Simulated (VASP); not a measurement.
# Ta6HN6 in VASP: single point with PBE+D3(BJ)

Aim: the single point of Ta6HN6 with PBE+D3(BJ).

Everything below comes from runs of VASP 6.6.1. Logs are shortened: lines on timing, memory, paths and dates and some standing lists are left out, and cuts for length are marked.

### Step 1. The cell of the first run

The cell holds a slab with vacuum, 26 atoms: a = 5.762 Å, b = 5.857 Å, c = 24.022 Å, α = 90.00°, β = 90.00°, γ = 90.00°.

### Step 2. Single point, PBE+D3(BJ)

INCAR reads:

```
ALGO = Normal
DIPOL = 0.5 0.5 0.471
EDIFF = 1E-6
ENCUT = 520
GGA = PE
IDIPOL = 3
ISIF = 2
ISMEAR = 0
IVDW = 12
LASPH = T
LCHARG = F
LDIPOL = T
LREAL = Auto
LWAVE = F
NBANDS = 116
NELM = 100
PREC = Accurate
SIGMA = 0.1
```

KPOINTS reads:

```
k-points
0
Gamma
  3 3 1
```

POSCAR reads:

```
Ta6HN6
1.0
    5.7615861975      0.0000000000      0.0000000000
    0.0000000000      5.8570264689      0.0000000000
    0.0000000000      0.0000000000     24.0217226648
N Ta H
12 12 2
Direct
    0.0000000000      0.7500000000      0.3330319025
    0.0000000000      0.2500000000      0.3330319025
    0.5000000000      0.7500000000      0.3330319025
    0.5000000000      0.2500000000      0.3330319025
    0.0000000000      0.5000000000      0.4386099617
    0.0000000000      0.0000000000      0.4386099617
    0.5000000000      0.5000000000      0.4386099617
    0.5000000000      0.0000000000      0.4386099617
   -0.0010216187      0.2501058064      0.5456420542
   -0.0010116060      0.7474210937      0.5455143015
    0.5000808771      0.2501054070      0.5459760282
    0.5022339681      0.7508784282      0.5457891831
    0.2500000000      0.0000000000      0.3682245889
    0.2500000000      0.5000000000      0.3682245889
    0.7500000000      0.0000000000      0.3682245889
    0.7500000000      0.5000000000      0.3682245889
    0.2504925896      0.7498008471      0.4748396118
    0.2497431560      0.2500936697      0.4750363551
    0.7498561713      0.7502045073      0.4753088333
    0.7500055151      0.2498053291      0.4751390407
    0.2492783762      0.5004973895      0.5787354660
    0.2491810952     -0.0015760949      0.5802814411
    0.7488807252      0.4962398280      0.5818791485
    0.7557516494      0.0029923908      0.5832367254
   -0.2636269326      0.2537265294      0.6353298710
    0.0094461959     -0.0217915801      0.6353024970
```

Potentials or basis: VASP PAW PBE potentials, release 64 (N, Ta_pv, H).

Started as:

```
cat potpaw_PBE.64/N/POTCAR potpaw_PBE.64/Ta_pv/POTCAR potpaw_PBE.64/H/POTCAR > POTCAR
mpirun -np 1 vasp_std > vasp.out
```

OUTCAR:

```text
EDIFF = 1E-6
   ENCUT = 520
   GGA = PE
   ISIF = 2
   ISMEAR = 0
   IVDW = 12
   LASPH = T
   LREAL = Auto
   NELM = 100
   PREC = Accurate
 IVDW          = 12

 ion  position               nearest neighbor table
   1  0.000  0.750  0.333-  13 2.22  14 2.22  15 2.22  16 2.22
   2  0.000  0.250  0.333-  13 2.22  14 2.22  15 2.22  16 2.22
   3  0.500  0.750  0.333-  13 2.22  14 2.22  15 2.22  16 2.22
   4  0.500  0.250  0.333-  13 2.22  14 2.22  15 2.22  16 2.22
   5  0.000  0.500  0.439-  14 2.22  16 2.22  18 2.23  17 2.23  20 2.23  19 2.24
   6  0.000  0.000  0.439-  13 2.22  15 2.22  18 2.23  20 2.23  17 2.23  19 2.23
   7  0.500  0.500  0.439-  14 2.22  16 2.22  17 2.23  18 2.23  20 2.23  19 2.24
   8  0.500  0.000  0.439-  13 2.22  15 2.22  17 2.23  20 2.23  19 2.23  18 2.23
   9  0.999  0.250  0.546-  21 2.21  24 2.21  23 2.22  20 2.22  22 2.22  18 2.23
  10  0.999  0.747  0.546-  21 2.19  19 2.21  22 2.22  17 2.23  23 2.24  24 2.24
  11  0.500  0.250  0.546-  21 2.20  23 2.21  22 2.22  20 2.23  18 2.23  24 2.25
  12  0.502  0.751  0.546-  21 2.21  19 2.21  22 2.22  23 2.24  17 2.24  24 2.26
  13  0.250  0.000  0.368-   1 2.22   2 2.22   3 2.22   4 2.22   6 2.22   8 2.22  15 2.88  15 2.88
                            14 2.93  14 2.93  17 2.95  18 2.95
  14  0.250  0.500  0.368-   1 2.22   2 2.22   3 2.22   4 2.22   5 2.22   7 2.22  16 2.88  16 2.88
                            13 2.93  13 2.93  17 2.95  18 2.95
  15  0.750  0.000  0.368-   1 2.22   2 2.22   3 2.22   4 2.22   6 2.22   8 2.22  13 2.88  13 2.88
[... 4 lines left out ...]
                            21 2.89  22 2.92  18 2.93  18 2.93  14 2.95  13 2.95
  18  0.250  0.250  0.475-   9 2.23   5 2.23   6 2.23  11 2.23   7 2.23   8 2.23  20 2.88  20 2.88
                            21 2.89  22 2.93  17 2.93  17 2.93  14 2.95  13 2.95
  19  0.750  0.750  0.475-  12 2.21  10 2.21   8 2.23   6 2.23   7 2.24   5 2.24  17 2.88  17 2.88
                            20 2.93  20 2.93  15 2.96  16 2.96  23 2.96  24 2.99
  20  0.750  0.250  0.475-   9 2.22  11 2.23   6 2.23   8 2.23   5 2.23   7 2.23  18 2.88  18 2.88
                            19 2.93  19 2.93  23 2.94  15 2.96  16 2.96  24 2.97
  21  0.249  0.500  0.579-  10 2.19  11 2.20   9 2.21  12 2.21  23 2.88  23 2.88  18 2.89  17 2.89
                            22 2.92  22 2.94
  22  0.249  0.998  0.580-  26 1.92  12 2.22  10 2.22  11 2.22   9 2.22  24 2.84  21 2.92  24 2.92
                            17 2.92  18 2.93  21 2.94
  23  0.749  0.496  0.582-  25 1.92  11 2.21   9 2.22  12 2.24  10 2.24  21 2.88  21 2.88  24 2.89
                            20 2.94  19 2.96  24 2.97
  24  0.756  0.003  0.583-  26 1.93  25 1.93   9 2.21  10 2.24  11 2.25  12 2.26  22 2.84  23 2.89
                            22 2.92  23 2.97  20 2.97  19 2.99
  25  0.736  0.254  0.635-  23 1.92  24 1.93
  26  0.009  0.978  0.635-  22 1.92  24 1.93

  LATTYP: Found a simple orthorhombic cell.
 ALAT       =     5.7615861975
 B/A-ratio  =     1.0165649299
 C/A-ratio  =     4.1692898173

  Lattice vectors:

 A1 = (   5.7615861975,   0.0000000000,   0.0000000000)
 A2 = (   0.0000000000,   5.8570264689,   0.0000000000)
 A3 = (   0.0000000000,   0.0000000000,  24.0217226648)
[... 178 lines left out ...]
  Thomas-Fermi vector in A             =   2.149749
   LORBIT       =      0    0 simple, 1 ext, 2 COOP (PROOUT), +10 PAW based schemes
   GGA     = PE    functional components
   LHFCALC =     F    Hartree Fock is set to
   AEXX    =    0.0000 exact exchange contribution
   IVDW    =    12    specifies the selected vdW correction
   LEPSILON=     F    determine dielectric tensor
   LRPA    =     F    only Hartree local field effects (RPA)
 non-spin polarized calculation
 Gauss-broadening in eV      SIGMA  =   0.10
  energy-cutoff  :      520.00
  volume of cell :      810.63
 maximum number of plane-waves:     21838
 NGX is ok and might be reduce to    48

 dipolmoment           0.000000      0.000000      0.081167 electrons x Angstroem

 number of electron     193.9999987 magnetization

 dipolmoment           0.000000      0.000000     -0.257327 electrons x Angstroem

 Free energy of the ion-electron system (eV)
  ---------------------------------------------------
  ext. energy  EPLUGINS =         0.00000000
  ---------------------------------------------------
  free energy    TOTEN  =      -265.67794487 eV

  energy without entropy =     -265.61741448  energy(sigma->0) =     -265.64767968

 E-fermi :  -1.2812     XC(G=0):  -5.1467

 val. band max:       -1.2827516607   @ k =   0.0000   0.0000   0.0000
 cond. band min:      -1.2783837955   @ k =   0.3333   0.3333   0.0000
 fundamental gap:      0.0043678652
 Fermi energy:        -1.2812393043

 k-point     1 :       0.0000    0.0000    0.0000
  band No.  band energies     occupation
      1     -36.7765      2.00000
      2     -36.7528      2.00000
      3     -36.6104      2.00000
      4     -36.6006      2.00000
      5     -36.5855      2.00000
      6     -36.5745      2.00000
[... 549 lines left out ...]
    108       1.3058      0.00000
    109       1.5391      0.00000
 [bands above 109 left out]

------------------------ aborting loop because EDIFF is reached ----------------------------------------

 vacuum level on the upper side and lower side of the slab       (xc-potential included)        -0.785         0.571

 Edisp (eV)   -7.88770

 E8    (eV) :    -3.7311

  FORCE on cell =-STRESS in cart. coord.  units (eV):
  Direction    XX          YY          ZZ          XY          YZ          ZX
  --------------------------------------------------------------------------------------
  -------------------------------------------------------------------------------------
  Total     -21.92082   -25.02847    -6.94217    -0.28947     0.01022    -0.04452
  in kB     -43.32553   -49.46767   -13.72089    -0.57212     0.02021    -0.08798
  external pressure =      -35.50 kB  Pullay stress =        0.00 kB

 VOLUME and BASIS-vectors are now :
 -----------------------------------------------------------------------------
  energy-cutoff  :      520.00
  volume of cell :      810.63
      direct lattice vectors                 reciprocal lattice vectors
     5.761586197  0.000000000  0.000000000     0.173563315  0.000000000  0.000000000
     0.000000000  5.857026469  0.000000000     0.000000000  0.170735100  0.000000000
     0.000000000  0.000000000 24.021722665     0.000000000  0.000000000  0.041628988

 POSITION                                       TOTAL-FORCE (eV/Angst)
 -----------------------------------------------------------------------------------
      0.00000      4.39277      8.00000         0.006129     -0.002968      2.897745
      0.00000      1.46426      8.00000        -0.003609      0.012516      2.888738
      2.88079      4.39277      8.00000        -0.006212      0.008488      2.899863
      2.88079      1.46426      8.00000         0.006016     -0.002897      2.894752
      0.00000      2.92851     10.53617        -0.058719     -0.038484      0.342214
      0.00000      0.00000     10.53617        -0.070802      0.017207      0.368546
[... 18 lines left out ...]
      4.24268      1.48608     15.26172         0.010251     -0.002792      0.007722
      0.05443      5.72939     15.26106        -0.015406      0.002159      0.018758
 -----------------------------------------------------------------------------------
    total drift:                               -0.000400      0.001936     -0.006618

  FREE ENERGIE OF THE ION-ELECTRON SYSTEM (eV)
  ---------------------------------------------------
  free  energy   TOTEN  =      -273.5656479295 eV

  energy  without entropy=     -273.5051175392  energy(sigma->0) =     -273.53538273

 vacuum level on the upper side and lower side of the slab         3.645         5.034
```

OSZICAR:

```text
N       E                     dE             d eps       ncg     rms          rms(c)
DAV:   1     0.183384244998E+04    0.18338E+04   -0.10400E+05  1392   0.148E+03
DAV:   2    -0.129399938405E+03   -0.19632E+04   -0.19170E+04  1392   0.395E+02
DAV:   3    -0.295050188203E+03   -0.16565E+03   -0.16331E+03  1384   0.106E+02
[... 28 lines left out ...]
DAV:  32    -0.265677935981E+03   -0.87486E-05   -0.31243E-07   848   0.104E-03    0.446E-04
DAV:  33    -0.265677940537E+03   -0.45561E-05   -0.13028E-07   792   0.680E-04    0.335E-04
DAV:  34    -0.265677943574E+03   -0.30366E-05   -0.18445E-07   840   0.604E-04    0.132E-04
DAV:  35    -0.265677944632E+03   -0.10584E-05   -0.52518E-08   760   0.400E-04    0.999E-05
DAV:  36    -0.265677944873E+03   -0.24073E-06   -0.21182E-08   736   0.238E-04
   1 F= -.27356565E+03 E0= -.27353538E+03  d E =-.605304E-01
```

stdout:

```text
POSCAR found type information on POSCAR N TaH
 POSCAR found :  3 types and      26 ions
 scaLAPACK will be used
 LDA part: xc-table for (Slater+PW92), standard interpolation
 POSCAR, INCAR and KPOINTS ok, starting setup
 FFT: planning ... GRIDC
 FFT: planning ... GRID_SOFT
 FFT: planning ... GRID
 WAVECAR not read
 entering main loop
```

It took 42 min on 1 thread of Intel Xeon 8259CL, shared host; peak memory 0.98 GiB.

Results:

| Item | Value |
| --- | --- |
| Free energy | -273.5656 eV |
| Largest force | 3.329 eV/Å |
| Band gap on the k mesh | zero (bands 97 and 98 overlap by 0.28 eV) |
| Dispersion energy per atom | -0.303 eV |

Forces in eV/Å, atoms in the order of the input:
```
N    0.006 -0.003  2.898
N   -0.004  0.013  2.889
N   -0.006  0.008  2.900
N    0.006 -0.003  2.895
N   -0.059 -0.038  0.342
N   -0.071  0.017  0.369
N    0.052 -0.031  0.364
N    0.072  0.056  0.331
N   -0.003 -0.001  0.008
N    0.004  0.012  0.008
N    0.004 -0.016  0.005
N    0.002 -0.021  0.016
Ta   0.016 -0.032 -3.314
Ta  -0.028  0.024 -3.328
Ta  -0.010  0.110 -3.242
Ta   0.019 -0.123 -3.249
Ta   0.009  0.002 -0.007
Ta   0.005 -0.009  0.009
Ta   0.007  0.013 -0.007
Ta   0.004  0.001  0.006
Ta  -0.011  0.007  0.024
Ta   0.004  0.016  0.016
Ta   0.003  0.010  0.031
Ta  -0.015 -0.009  0.013
H    0.010 -0.003  0.008
H   -0.015  0.002  0.019
```

Caveat: the k points lie up to 0.36 Å⁻¹ apart; spin-orbit coupling is left out, which moves the levels of the heavy elements.
